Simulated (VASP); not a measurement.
Input of a VASP 6.6.1 run:

Contents of INCAR:

```
SYSTEM = Cu
  PREC = Accurate
  ENCUT = 520
  EDIFF = 1E-6
  ISMEAR = 0
  SIGMA = 0.1
  LREAL = Auto
  LASPH = .TRUE.
  NELM = 80
  ALGO = Normal
  ISIF = 2
  LWAVE = .FALSE.
  LCHARG = .FALSE.
  LDIPOL = .TRUE.
  IDIPOL = 3
  DIPOL = 0.5 0.5 0.500
  GGA = PS
  ISYM = 0
  NBANDS = 120
  LUSENCCL = .FALSE.
```

File KPOINTS:

```
Automatic mesh
0
G
  14 6 1
  0 0 0
```

File POSCAR:

```
Cu
1.0
    2.5196845595      0.0000000000      0.0000000000
   -1.2598422798      6.5463325142      0.0000000000
    0.0000000000      0.0000000000     27.3438829672
Cu
19
Direct
    0.1851851852      0.3703703704      0.2742843805
    0.3703703704      0.7407407407      0.2993638938
    0.5555555556      0.1111111111      0.3244434071
    0.7407407407      0.4814814815      0.3495229203
    0.9259259259      0.8518518519      0.3746024336
    0.1111111111      0.2222222222      0.3996819469
    0.2962962963      0.5925925926      0.4247614602
    0.4814814815      0.9629629630      0.4498409734
    0.6666666667      0.3333333333      0.4749204867
    0.8518518519      0.7037037037      0.5000000000
    0.0370370370      0.0740740741      0.5250795133
    0.2222222222      0.4444444444      0.5501590266
    0.4074074074      0.8148148148      0.5752385398
    0.5925925926      0.1851851852      0.6003180531
    0.7777777778      0.5555555556      0.6253975664
    0.9629629630      0.9259259259      0.6504770797
    0.1481481481      0.2962962963      0.6755565929
    0.3333333333      0.6666666667      0.7006361062
    0.5185185185      0.0370370370      0.7257156195
```

Potentials or basis: VASP PAW PBE potentials, release 64 (Cu).

Run with:

```sh
$ cat potpaw_PBE.64/Cu/POTCAR > POTCAR
$ mpirun -np 1 vasp_std > vasp.out
```

Task: What does it give for the largest force?

Result: 0.502 eV/Å.

Task: What does it give for the band gap on the k mesh?

Result: Zero (an odd number of electrons rules out a gap without spin polarisation).

Forces on the atoms (eV/Å):
```
Cu   0.001  0.072  0.496
Cu   0.000 -0.032  0.163
Cu  -0.001 -0.066 -0.288
Cu   0.001  0.005 -0.307
Cu   0.000  0.056 -0.188
Cu   0.000 -0.004  0.066
Cu   0.003 -0.018 -0.001
Cu  -0.001 -0.005 -0.021
Cu  -0.001 -0.005  0.035
Cu  -0.001  0.000  0.000
Cu   0.002  0.004 -0.036
Cu   0.001  0.004  0.021
Cu  -0.003  0.017  0.001
Cu   0.002  0.003 -0.065
Cu  -0.002 -0.056  0.189
Cu   0.000 -0.004  0.308
Cu   0.000  0.067  0.288
Cu  -0.001  0.033 -0.163
Cu   0.000 -0.070 -0.497
```

Caveat: the PAW data sets were made with another functional, which shifts forces and pressure a little.

Time and hardware: the PBEsol single point behind this (19 atoms in its input) needed 6.5 min on one NVIDIA H100 GPU, with one MPI rank of Intel Xeon 8481C. The host was shared with other jobs.
